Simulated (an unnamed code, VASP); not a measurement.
## Two plane-wave programs on W2Se

```
W Se
1.0
     4.76101    0.00000    0.00000
    -2.38051    4.12316    0.00000
     0.00000    0.00000    2.72556
W Se
2 1
Cartesian
  0.0000 2.7488 0.0000
  2.3805 1.3744 0.0000
  0.0000 0.0000 0.0000
```

Alike in both runs: functional PBE; k mesh 5 × 5 × 6; occupations gaussian, width 0.2 eV; no spin polarisation.

The unnamed code relaxed the structure, and its values are those at the end. VASP's run is a single point on that final structure, the one shown.

|  | VASP | unnamed code |
| --- | --- | --- |
| version | VASP 6.6.1 | unnamed code |
| potentials or method | VASP PAW PBE potentials, release 64 (W_sv, Se) | scalar-relativistic, plane waves, PAW |
| plane-wave cutoff (eV) | 500 | 420 |
| valence electrons in the cell | 34 | 44 |

The unnamed code gave:

```
gap on the k mesh at the Fermi level (eV) : none
pressure (GPa)                            : 0.0
```

Task: Which values does VASP return?

Result: gap on the k mesh at the Fermi level (eV): none; pressure (GPa): 0.3.

A gap of «none» marks a metal or a gap that the smearing closes. VASP's potentials hold 34 valence electrons a cell and the unnamed code's 44, so a difference there can come from the potentials and not from the codes.

The k mesh is coarse, so the values compare programs but aren't converged. Spin-orbit coupling is off throughout.

Time and hardware:

|  | unnamed code | VASP |
| --- | --- | --- |
| wall time | 23 s | not given |
| run on | 1 thread | 1 core |
| processor | Intel Xeon at 2.7 GHz | Intel Xeon 8259CL |
| launch command | `dft run input.yaml --threads 1 --pin off --max-ram 2560MiB --backend cpu --events-out ev --progress --plain --runs-dir out` | `mpirun -np 1 vasp_std > vasp.out` |

Each run was timed once on a shared host, so it is rough. The unnamed code's time covers its whole relaxation, of 7 steps. The unnamed code was a development build.
